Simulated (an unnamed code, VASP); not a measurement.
**SF6 in VASP and in the unnamed code**

```xyz
7
Lattice="-2.8735 2.8735 2.8735 2.8735 -2.8735 2.8735 2.8735 2.8735 -2.8735" Properties=species:S:1:pos:R:3 pbc="T T T"
S     0.0000    0.0000    0.0000
F     0.0000    0.0000    4.1702
F     0.0000    0.0000    1.5768
F     1.5768    0.0000    0.0000
F     4.1702    0.0000    0.0000
F     0.0000    4.1702    0.0000
F     0.0000    1.5768    0.0000
```

Alike in both runs: task single point; functional r2SCAN; k mesh 4 × 4 × 4; no spin polarisation.

```csv
,VASP,unnamed code
version,VASP 6.6.1,unnamed code
potentials or method,"VASP PAW PBE potentials, release 64 (S, F), cutoff 660 eV","plane waves, PAW"
occupations,"gaussian, width 0.01 eV",fixed
valence electrons in the cell,48,48
```

```tsv
	VASP	unnamed code	unnamed code less VASP
gap on the k mesh at the Fermi level (eV)	7.08	7.25	+0.170
```

VASP's potentials were made for PBE, not for r2SCAN.
